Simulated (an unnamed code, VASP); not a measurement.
## One calculation of Si2Ge3, two programs

INCAR

```
SYSTEM = Si2Ge3
PREC = Accurate
ENCUT = 600
EDIFF = 1E-7
ISMEAR = 0
SIGMA = 0.1
LREAL = .FALSE.
LASPH = .TRUE.
NELM = 80
ALGO = Normal
ISIF = 3
LWAVE = .FALSE.
LCHARG = .FALSE.
GGA = PE
IBRION = 2
NSW = 90
EDIFFG = -0.04
```

File KPOINTS:

```
regular mesh
0
G
  4 4 4
  0 0 0
```

File POSCAR:

```
Si2Ge3
1.0
    3.7913843600      0.0000000000      0.0000000000
    0.0000000000      3.7913843600      0.0000000000
    0.0000000000      0.0000000000      5.5842497900
Si Ge
2 3
Direct
    0.0000000000      0.0000000000      0.7211286400
    0.5000000000      0.5000000000      0.2898103300
    0.5000000000      0.0000000000      0.9934612500
    0.0000000000      0.5000000000      0.9934612500
    0.0000000000      0.0000000000      0.2721384500
```

Input for the unnamed code:

```yaml
crystal:
  lattice:
    - [3.79138436, 0.0, 0.0]
    - [0.0, 3.79138436, 0.0]
    - [0.0, 0.0, 5.58424979]
  atoms:
    - { symbol: Si, position: [0.0, 0.0, 0.72112864] }
    - { symbol: Si, position: [0.5, 0.5, 0.28981033] }
    - { symbol: Ge, position: [0.5, 0.0, 0.99346125] }
    - { symbol: Ge, position: [0.0, 0.5, 0.99346125] }
    - { symbol: Ge, position: [0.0, 0.0, 0.27213845] }
basis:
  ecutwfc: 420
kpoints:
  mp_grid: { grid: [4, 4, 4] }
hamiltonian:
  xc: pbe
scf:
  occupations: { method: gaussian, width: 0.1 }
  lower_state_search: "off"
output:
  forces: true
  stress: true
  eigenvalues: true
relax:
  adjacent_minimum: "off"
  f_tol: 0.04
  max_steps: 70
  cell: { stress_tol: 0.4 }
```

Change from the starting cell: species swapped into the Cu3Te2 type (P4mm, No. 99).

Alike in both runs: task relaxation of cell and atoms; functional PBE; k mesh 4 × 4 × 4; occupations gaussian, width 0.1 eV; no spin polarisation.

```csv
,VASP,unnamed code
version,VASP 6.6.1,unnamed code
potentials or method,"VASP PAW PBE potentials, release 64 (Si, Ge_d), cutoff 600 eV","scalar-relativistic, plane waves, PAW"
valence electrons in the cell,50,50
```

```csv
,VASP,unnamed code,unnamed code less VASP
"gap on the k mesh at the Fermi level, each at its own relaxed structure (eV)",none,none,-
relaxed volume (Å³/atom),21.53,21.54,+0.009
relaxed cell length with the largest relative difference (Å),6.458,6.483,+0.0256
```

A gap of «none» marks a metal or a gap that the smearing closes.

The k mesh is coarse, so the values compare programs but aren't converged. Noted on VASP's run: the volume moved by over 15 %.

Time and hardware:

|  | unnamed code | VASP |
| --- | --- | --- |
| wall time | 41 s | not given |
| run on | 1 thread | 1 core |
| processor | Arm Neoverse V2 | Intel Xeon Platinum 8559C (Emerald Rapids) |
| launch command | `dft run input.yaml --threads 1 --pin off --max-ram 2560MiB --backend cpu --events-out ev --progress --plain --runs-dir out` | `mpirun -np 1 vasp_std > vasp.out` |

Each run was timed once on a host shared with other jobs, which can slow it. The unnamed code's time covers its whole relaxation, of 10 steps. The unnamed code was a development build.
